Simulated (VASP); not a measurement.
# Ti (P6_3/mmc) in VASP: further runs

Runs on Ti. Level: LDA. Tasks: single point, relaxation of volume and atoms at fixed shape.

Everything below comes from runs of VASP 6.6.1. Logs are shortened: lines on timing, memory, paths and dates and some standing lists are left out, and cuts for length are marked.

### Step 1. The cell of the first run

The structure is hexagonal, space group P6_3/mmc (No. 194). Conventional cell: a = 2.865 Å, b = 2.865 Å, c = 4.545 Å, α = 90.00°, β = 90.00°, γ = 120.00°. Ti (site symmetry -6m2) has 12 Ti at 2.81 to 2.86 Å within 3.7 Å.

### Step 2. Single point, LDA

INCAR

```
SYSTEM = Ti
PREC = Accurate
ENCUT = 500
EDIFF = 1E-6
ISMEAR = 1
SIGMA = 0.02
LREAL = .False.
LASPH = .True.
NELM = 120
ALGO = Normal
ISIF = 2
LWAVE = .False.
LCHARG = .True.
LELF = .True.
LVHAR = .True.
NBANDS = 19
GGA_COMPAT = .False.
```

KPOINTS

```
Automatic mesh
0
Gamma
  7 7 4
  0 0 0
```

POSCAR

```
Ti
1.0
    2.8649233776      0.0000000000      0.0000000000
   -1.4324616888      2.4810964249      0.0000000000
    0.0000000000      0.0000000000      4.5450353808
Ti
2
Direct
    0.3333333333      0.6666666667      0.2500000000
    0.6666666667      0.3333333333      0.7500000000
```

Potentials or basis: VASP PAW LDA potentials, release 64 (Ti_sv).

The run is started by

```bash
$ cat potpaw_LDA.64/Ti_sv/POTCAR > POTCAR
$ mpirun -np 1 vasp_std > vasp.out
```

OUTCAR:

```text
SYSTEM = Ti
   PREC = Accurate
   ENCUT = 500
   EDIFF = 1E-6
   ISMEAR = 1
   LREAL = .False.
   LASPH = .True.
   NELM = 120
   ISIF = 2

 ion  position               nearest neighbor table
   1  0.333  0.667  0.250-   2 2.81   2 2.81   2 2.81   2 2.81   2 2.81   2 2.81
   2  0.667  0.333  0.750-   1 2.81   1 2.81   1 2.81   1 2.81   1 2.81   1 2.81

  LATTYP: Found a hexagonal cell.
 ALAT       =     2.8649233776
 C/A-ratio  =     1.5864422122

  Lattice vectors:

 A1 = (   2.8649233776,   0.0000000000,   0.0000000000)
 A2 = (  -1.4324616888,   2.4810964249,   0.0000000000)
 A3 = (   0.0000000000,   0.0000000000,   4.5450353808)

Analysis of symmetry for initial positions (statically):
=====================================================================
 Subroutine PRICEL returns:
 Original cell was already a primitive cell.

 Routine SETGRP: Setting up the symmetry group for a
 hexagonal supercell.

 Subroutine GETGRP returns: Found 24 space group operations
 (whereof 12 operations were pure point group operations)
 out of a pool of 24 trial point group operations.

The static configuration has the point symmetry D_3d.
 The point group associated with its full space group is D_6h.

Analysis of symmetry for dynamics (positions and initial velocities):
=====================================================================
 Subroutine PRICEL returns:
 Original cell was already a primitive cell.

 Routine SETGRP: Setting up the symmetry group for a
 hexagonal supercell.

 Subroutine GETGRP returns: Found 24 space group operations
 (whereof 12 operations were pure point group operations)
 out of a pool of 24 trial point group operations.

The dynamic configuration has the point symmetry D_3d.
 The point group associated with its full space group is D_6h.

 Subroutine INISYM returns: Found 24 space group operations
 (whereof 12 operations are pure point group operations),
 and found     1 'primitive' translations

----------------------------------------------------------------------------------------

                                     Primitive cell

  volume of cell :      32.3068

  direct lattice vectors                    reciprocal lattice vectors
     2.864923378  0.000000000  0.000000000     0.349049475  0.201523808  0.000000000
    -1.432461689  2.481096425  0.000000000     0.000000000  0.403047616  0.000000000
     0.000000000  0.000000000  4.545035381     0.000000000  0.000000000  0.220020289

  length of vectors
     2.864923378  2.864923378  4.545035381     0.403047616  0.403047616  0.220020289
[... 72 lines left out ...]
   ISTART =      0    job   : 0-new  1-cont  2-samecut
   ICHARG =      2    charge: 1-file 2-atom 10-const
   ISPIN  =      1    spin polarized calculation?
   LNONCOLLINEAR =      F non collinear calculations
   LSORBIT =      F    spin-orbit coupling
   LASPH  =      T    aspherical Exc in radial PAW
   ENCUT  =  500.0 eV  36.75 Ry    6.06 a.u.   5.22  5.22  8.29*2*pi/ulx,y,z
   NELM   =    120;   NELMIN=  2; NELMDL= -5     # of ELM steps
   EDIFF  = 0.1E-05   stopping-criterion for ELM
   LREAL  =      F    real-space projection
[... 7 lines left out ...]
   TEBEG  =    0.0;   TEEND  =   0.0 temperature during run
   PSTRESS=    0.0 pullay stress
   NELECT =      24.0000    total number of electrons
   NUPDOWN=      -1.0000    fix difference up-down
   EMIN   =  10.00;   EMAX   =-10.00  energy-range for DOS
   EFERMI =   0.00;   METHOD = LEGACY
   ISMEAR =     1;   SIGMA  =   0.02  broadening in eV -4-tet -1-fermi 0-gaus
   EFERMI_NEDOS =   21; number of points for ismear=-14 and -15
   IALGO  =     38    algorithm
   IMIX   =      4    mixing-type and parameters
     AMIX     =   0.40;   BMIX     =  1.00
     AMIX_MAG =   1.60;   BMIX_MAG =  1.00
  volume/ion in A,a.u.               =      16.15       109.01
  Fermi-wavevector in a.u.,A,eV,Ry     =   1.482679  2.801858 29.910209  2.198338
  Thomas-Fermi vector in A             =   2.596435
   LORBIT       =      0    0 simple, 1 ext, 2 COOP (PROOUT), +10 PAW based schemes
   GGA     = CA    functional components
   LHFCALC =     F    Hartree Fock is set to
   AEXX    =    0.0000 exact exchange contribution
   IVDW    =     0    specifies the selected vdW correction
   LEPSILON=     F    determine dielectric tensor
   LRPA    =     F    only Hartree local field effects (RPA)
 non-spin polarized calculation
 Methfessel and Paxton  Order N= 1 SIGMA  =   0.02
  energy-cutoff  :      500.00
  volume of cell :       32.31
 maximum number of plane-waves:       833
 NGX is ok and might be reduce to    24

 number of electron      24.0000004 magnetization

 Free energy of the ion-electron system (eV)
  ---------------------------------------------------
  ext. energy  EPLUGINS =         0.00000000
  ---------------------------------------------------
  free energy    TOTEN  =       -17.09524223 eV

  energy without entropy =      -17.09493085  energy(sigma->0) =      -17.09513844

 E-fermi :   8.9480     XC(G=0): -12.1377

 val. band max:        8.9419356204   @ k =   0.2857   0.2857   0.2500
 cond. band min:       8.9570764378   @ k =   0.0000   0.0000   0.5000
 fundamental gap:      0.0151408174
 Fermi energy:         8.9479939019

 k-point     1 :       0.0000    0.0000    0.0000
  band No.  band energies     occupation
      1     -47.1866      2.00000
      2     -46.9945      2.00000
      3     -24.2479      2.00000
      4     -23.4336      2.00000
      5     -23.4336      2.00000
      6     -23.3295      2.00000
[... 505 lines left out ...]
      6     -23.7473      2.00000
[... 11 lines left out ...]
     18      12.4227      0.00000
     19      15.2452      0.00000

------------------------ aborting loop because EDIFF is reached ----------------------------------------

  FORCE on cell =-STRESS in cart. coord.  units (eV):
  Direction    XX          YY          ZZ          XY          YZ          ZX
  --------------------------------------------------------------------------------------
  -------------------------------------------------------------------------------------
  Total       -0.1694608     -0.1694608      0.1524303      0.0000000      0.0000000      0.0000000
  in kB       -8.4039951     -8.4039951      7.5594094      0.0000000      0.0000000      0.0000000
  external PRESSURE =      -3.0828602 kB  Pullay stress =       0.0000000 kB

 VOLUME and BASIS-vectors are now :
 -----------------------------------------------------------------------------
  energy-cutoff  :      500.00
  volume of cell :       32.31
      direct lattice vectors                 reciprocal lattice vectors
     2.864923378  0.000000000  0.000000000     0.349049475  0.201523808  0.000000000
    -1.432461689  2.481096425  0.000000000     0.000000000  0.403047616  0.000000000
     0.000000000  0.000000000  4.545035381     0.000000000  0.000000000  0.220020289

 POSITION                                       TOTAL-FORCE (eV/Angst)
 -----------------------------------------------------------------------------------
     -0.00000      1.65406      1.13626         0.000000     -0.000000      0.000000
      1.43246      0.82703      3.40878        -0.000000      0.000000      0.000000
 -----------------------------------------------------------------------------------
    total drift:                               -0.000000      0.000000     -0.000000

  FREE ENERGIE OF THE ION-ELECTRON SYSTEM (eV)
  ---------------------------------------------------
  free  energy   TOTEN  =       -17.0952422294 eV

  energy  without entropy=      -17.0949308485  energy(sigma->0) =      -17.09513844
```

stdout:

```text
POSCAR found type information on POSCAR Ti
 POSCAR found :  1 types and       2 ions
 scaLAPACK will be used
 LDA part: xc-table for (Slater(with rela. corr.)+CA(PZ))
 , standard interpolation
 POSCAR, INCAR and KPOINTS ok, starting setup
 FFT: planning ... GRIDC
 FFT: planning ... GRID_SOFT
 FFT: planning ... GRID
 WAVECAR not read
 entering main loop
```

It took 24 s on 1 thread of Intel Xeon 8481C, shared host; peak memory 0.14 GiB.

Results:

- Free energy: -17.0952 eV
- Pressure: -0.3 GPa
- Band gap on the k mesh: zero (bands 12 and 13 overlap by 0.94 eV)

Caveat: the k points lie up to 0.36 Å⁻¹ apart, too coarse for converged energies and pressures of a metal.

### Step 3. Relaxation of volume and atoms at fixed shape, LDA

This run uses another cell than the first one, of 17.64 Å³/atom.

INCAR

```
  PREC = Accurate
  ENCUT = 500
  EDIFF = 1E-7
  ISMEAR = 1
  SIGMA = 0.02
  LREAL = F
  LASPH = T
  NELM = 120
  ALGO = Normal
  ISIF = 8
  LWAVE = F
  LCHARG = F
  GGA = CA
  IBRION = 2
  NSW = 80
  EDIFFG = -0.03
  GGA_COMPAT = F
  NELMIN = 4
```

KPOINTS

```
regular mesh
0
Gamma
  7 7 4
```

POSCAR

```
Ti
1.0
    2.9500000000      0.0000000000      0.0000000000
   -1.4750000000      2.5547700000      0.0000000000
    0.0000000000      0.0000000000      4.6800000000
Ti
2
Direct
    0.3333333333      0.6666666667      0.2500000000
    0.6666666667      0.3333333333      0.7500000000
```

Potentials or basis: VASP PAW LDA potentials, release 64 (Ti_sv).

The run is started by

```bash
$ cat potpaw_LDA.64/Ti_sv/POTCAR > POTCAR
$ mpirun -np 1 vasp_std > vasp.out
```

OUTCAR:

```text
PREC = Accurate
   ENCUT = 500
   EDIFF = 1E-7
   ISMEAR = 1
   LREAL = F
   LASPH = T
   NELM = 120
   ISIF = 8
   GGA = CA
   IBRION = 2
   NSW = 80
   EDIFFG = -0.03
   NELMIN = 4

 ion  position               nearest neighbor table
   1  0.333  0.667  0.250-   2 2.89   2 2.89   2 2.89   2 2.89   2 2.89   2 2.89
   2  0.667  0.333  0.750-   1 2.89   1 2.89   1 2.89   1 2.89   1 2.89   1 2.89

  LATTYP: Found a hexagonal cell.
 ALAT       =     2.9500000000
 C/A-ratio  =     1.5864406780

  Lattice vectors:

 A1 = (   2.9500000000,   0.0000000000,   0.0000000000)
 A2 = (  -1.4750000000,   2.5547700000,   0.0000000000)
 A3 = (   0.0000000000,   0.0000000000,   4.6800000000)

Analysis of symmetry for initial positions (statically):
=====================================================================
 Subroutine PRICEL returns:
 Original cell was already a primitive cell.

 Routine SETGRP: Setting up the symmetry group for a
 hexagonal supercell.

 Subroutine GETGRP returns: Found 24 space group operations
 (whereof 12 operations were pure point group operations)
 out of a pool of 24 trial point group operations.

The static configuration has the point symmetry D_3d.
 The point group associated with its full space group is D_6h.

Analysis of symmetry for dynamics (positions and initial velocities):
=====================================================================
 Subroutine PRICEL returns:
 Original cell was already a primitive cell.

 Routine SETGRP: Setting up the symmetry group for a
 hexagonal supercell.

 Subroutine GETGRP returns: Found 24 space group operations
 (whereof 12 operations were pure point group operations)
 out of a pool of 24 trial point group operations.

The dynamic configuration has the point symmetry D_3d.
 The point group associated with its full space group is D_6h.

 Subroutine INISYM returns: Found 24 space group operations
 (whereof 12 operations are pure point group operations),
 and found     1 'primitive' translations

----------------------------------------------------------------------------------------

                                     Primitive cell

  volume of cell :      35.2712

  direct lattice vectors                    reciprocal lattice vectors
     2.950000000  0.000000000  0.000000000     0.338983051  0.195712334  0.000000000
    -1.475000000  2.554770000  0.000000000     0.000000000  0.391424668  0.000000000
     0.000000000  0.000000000  4.680000000     0.000000000  0.000000000  0.213675214

  length of vectors
     2.950000000  2.949995721  4.680000000     0.391424101  0.391424668  0.213675214

  position of ions in fractional coordinates (direct lattice)
     0.333333333  0.666666667  0.250000000
     0.666666667  0.333333333  0.750000000

  ion indices of the primitive-cell ions
   primitive index   ion index
                 1           1
                 2           2

----------------------------------------------------------------------------------------

 KPOINTS: regular mesh

Automatic generation of k-mesh.
 Grid dimensions read from file:
 generate k-points for:    7    7    4

 Generating k-lattice:

  Cartesian coordinates                     Fractional coordinates (reciprocal lattice)
     0.048426150  0.027958905  0.000000000     0.142857143 -0.000000000  0.000000000
     0.000000000  0.055917810  0.000000000     0.000000000  0.142857143  0.000000000
     0.000000000  0.000000000  0.053418803     0.000000000  0.000000000  0.250000000

  Length of vectors
     0.055917729  0.055917810  0.053418803

  Shift w.r.t. Gamma in fractional coordinates (k-lattice)
     0.000000000  0.000000000  0.000000000

 Subroutine IBZKPT returns following result:
 ===========================================

 Found     24 irreducible k-points:

 Following reciprocal coordinates:
            Coordinates               Weight
  0.000000  0.000000  0.000000      1.000000
  0.142857  0.000000  0.000000      6.000000
  0.285714  0.000000  0.000000      6.000000
  0.428571 -0.000000  0.000000      6.000000
  0.142857  0.142857  0.000000      6.000000
  0.285714  0.142857  0.000000     12.000000
[... 16 lines left out ...]
  0.428571  0.142857  0.500000      6.000000
  0.285714  0.285714  0.500000      6.000000
   k-points           NKPTS =     24   k-points in BZ     NKDIM =     24   number of bands    NBANDS=     16
   number of dos      NEDOS =    301   number of ions     NIONS =      2
   total plane-waves  NPLWV =  20736
   dimension x,y,z NGX =    24 NGY =   24 NGZ =   36
   dimension x,y,z NGXF=    48 NGYF=   48 NGZF=   72
   ions per type =               2
   NGX,Y,Z   is equivalent  to a cutoff of  13.53, 13.53, 12.79 a.u.
   NGXF,Y,Z  is equivalent  to a cutoff of  27.05, 27.05, 25.58 a.u.
 SYSTEM =  unknown system
   PREC   = accura    normal or accurate (medium, high low for compatibility)
   ISTART =      0    job   : 0-new  1-cont  2-samecut
   ICHARG =      2    charge: 1-file 2-atom 10-const
   ISPIN  =      1    spin polarized calculation?
   LNONCOLLINEAR =      F non collinear calculations
   LSORBIT =      F    spin-orbit coupling
   LASPH  =      T    aspherical Exc in radial PAW
   ENCUT  =  500.0 eV  36.75 Ry    6.06 a.u.   5.38  5.38  8.53*2*pi/ulx,y,z
   NELM   =    120;   NELMIN=  4; NELMDL= -5     # of ELM steps
   EDIFF  = 0.1E-06   stopping-criterion for ELM
   LREAL  =      F    real-space projection
   EDIFFG = -.3E-01   stopping-criterion for IOM
   NSW    =     80    number of steps for IOM
   IBRION =      2    ionic relax: 0-MD 1-quasi-New 2-CG
   NFREE  =      1    steps in history (QN), initial steepest desc. (CG)
   ISIF   =      8    stress and relaxation
   ISYM   =      2    0-nonsym 1-usesym 2-fastsym
   POTIM  = 0.5000    time-step for ionic-motion
   TEBEG  =    0.0;   TEEND  =   0.0 temperature during run
   PSTRESS=    0.0 pullay stress
   NELECT =      24.0000    total number of electrons
   NUPDOWN=      -1.0000    fix difference up-down
   EMIN   =  10.00;   EMAX   =-10.00  energy-range for DOS
   EFERMI =   0.00;   METHOD = LEGACY
   ISMEAR =     1;   SIGMA  =   0.02  broadening in eV -4-tet -1-fermi 0-gaus
   EFERMI_NEDOS =   21; number of points for ismear=-14 and -15
   IALGO  =     38    algorithm
   IMIX   =      4    mixing-type and parameters
     AMIX     =   0.40;   BMIX     =  1.00
     AMIX_MAG =   1.60;   BMIX_MAG =  1.00
  volume/ion in A,a.u.               =      17.64       119.01
  Fermi-wavevector in a.u.,A,eV,Ry     =   1.439921  2.721056 28.209948  2.073373
  Thomas-Fermi vector in A             =   2.558723
   LORBIT       =      0    0 simple, 1 ext, 2 COOP (PROOUT), +10 PAW based schemes
   GGA     = CA    functional components
   LHFCALC =     F    Hartree Fock is set to
   AEXX    =    0.0000 exact exchange contribution
   IVDW    =     0    specifies the selected vdW correction
   LEPSILON=     F    determine dielectric tensor
   LRPA    =     F    only Hartree local field effects (RPA)
 conjugate gradient relaxation of ions
 non-spin polarized calculation
 Methfessel and Paxton  Order N= 1 SIGMA  =   0.02
  energy-cutoff  :      500.00
  volume of cell :       35.27
 maximum number of plane-waves:       929
 NGX is ok and might be reduce to    24

--------------------------------------- Ionic step        1  -------------------------------------------

 number of electron      24.0000001 magnetization

 Free energy of the ion-electron system (eV)
  ---------------------------------------------------
  ext. energy  EPLUGINS =         0.00000000
  ---------------------------------------------------
  free energy    TOTEN  =       -16.99797551 eV

  energy without entropy =      -16.99804236  energy(sigma->0) =      -16.99799779

------------------------ aborting loop because EDIFF is reached ----------------------------------------

  FORCE on cell =-STRESS in cart. coord.  units (eV):
  Direction    XX          YY          ZZ          XY          YZ          ZX
  --------------------------------------------------------------------------------------
  -------------------------------------------------------------------------------------
  Total       -2.2518234     -2.2518147     -1.9567014      0.0000000      0.0000000      0.0000000
  in kB     -102.2881302   -102.2877345    -88.8823345      0.0000000      0.0000000      0.0000000
  external PRESSURE =     -97.8193997 kB  Pullay stress =       0.0000000 kB
[... 57 lines left out ...]
  energy  without entropy=      -17.0343546289  energy(sigma->0) =      -17.03429188

--------------------------------------- Ionic step        3  -------------------------------------------

 number of electron      24.0000004 magnetization

 Free energy of the ion-electron system (eV)
  ---------------------------------------------------
  ext. energy  EPLUGINS =         0.00000000
  ---------------------------------------------------
  free energy    TOTEN  =       -17.09657555 eV

  energy without entropy =      -17.09626314  energy(sigma->0) =      -17.09647141

 E-fermi :   8.9686     XC(G=0): -12.1467

 val. band max:        8.9629580503   @ k =   0.2857   0.2857   0.2500
 cond. band min:       8.9775682644   @ k =   0.0000   0.0000   0.5000
 fundamental gap:      0.0146102141
 Fermi energy:         8.9686454616

 k-point     1 :       0.0000    0.0000    0.0000
  band No.  band energies     occupation
      1     -47.1635      2.00000
      2     -46.9701      2.00000
      3     -24.2273      2.00000
      4     -23.4082      2.00000
      5     -23.4082      2.00000
      6     -23.3036      2.00000
[... 8 lines left out ...]
     15      10.2228      0.00000
     16      10.2228      0.00000
[... 464 lines left out ...]
  FREE ENERGIE OF THE ION-ELECTRON SYSTEM (eV)
  ---------------------------------------------------
  free  energy   TOTEN  =       -17.0965755526 eV

  energy  without entropy=      -17.0962631358  energy(sigma->0) =      -17.09647141

 reached required accuracy - stopping structural energy minimisation
```

Wall time 41 s (1 thread of Intel Xeon 8481C, shared host); peak memory 0.15 GiB.

Results:

| Item | Value |
| --- | --- |
| Free energy | -17.0966 eV |
| Relaxed volume | 16.12 Å³/atom |
| Relaxed cell | a = 2.863 Å, b = 2.863 Å, c = 4.542 Å, α = 90.00°, β = 90.00°, γ = 120.00° |
| Space group after relaxing (to 0.1 Å) | P6_3/mmc (No. 194) |
| Energy gained by relaxing | 49.3 meV/atom |
| Ionic steps | 3 |
| Pressure after relaxing | 0.0 GPa |
| Band gap on the k mesh | zero (bands 12 and 13 overlap by 0.94 eV) |

The path:
| step | energy change (eV) | largest force (eV/Å) | pressure (GPa) | volume (Å³) |
| --- | --- | --- | --- | --- |
| 1 | 0.0000 | 0.0000 | -9.78 | 35.27 |
| 2 | -0.0363 | 0.0000 | 9.72 | 30.06 |
| 3 | -0.0986 | 0.0000 | -0.03 | 32.25 |

Final structure:
```yaml
crystal:
  lattice:
    - [2.86318, 0.00000, 0.00000]
    - [-1.43159, 2.47958, 0.00000]
    - [0.00000, 0.00000, 4.54226]
  atoms:
    - { symbol: Ti, position: [0.33333, 0.66667, 0.25000] }
    - { symbol: Ti, position: [0.66667, 0.33333, 0.75000] }
```

Levels at points of the mesh, in eV from the Fermi level:
| k point | band 8 | band 9 | band 10 | band 11 | band 12 | band 13 | band 14 | band 15 | band 16 |
| --- | --- | --- | --- | --- | --- | --- | --- | --- | --- |
| (0.00, 0.00, 0.00) | -32.25 | -6.35 | -2.94 | 0.70 | 0.70 | 0.84 | 1.02 | 1.25 | 1.25 |
| (0.00, 0.00, 0.50) | -32.31 | -4.41 | -4.41 | 0.01 | 0.01 | 0.60 | 0.60 | 0.60 | 0.60 |
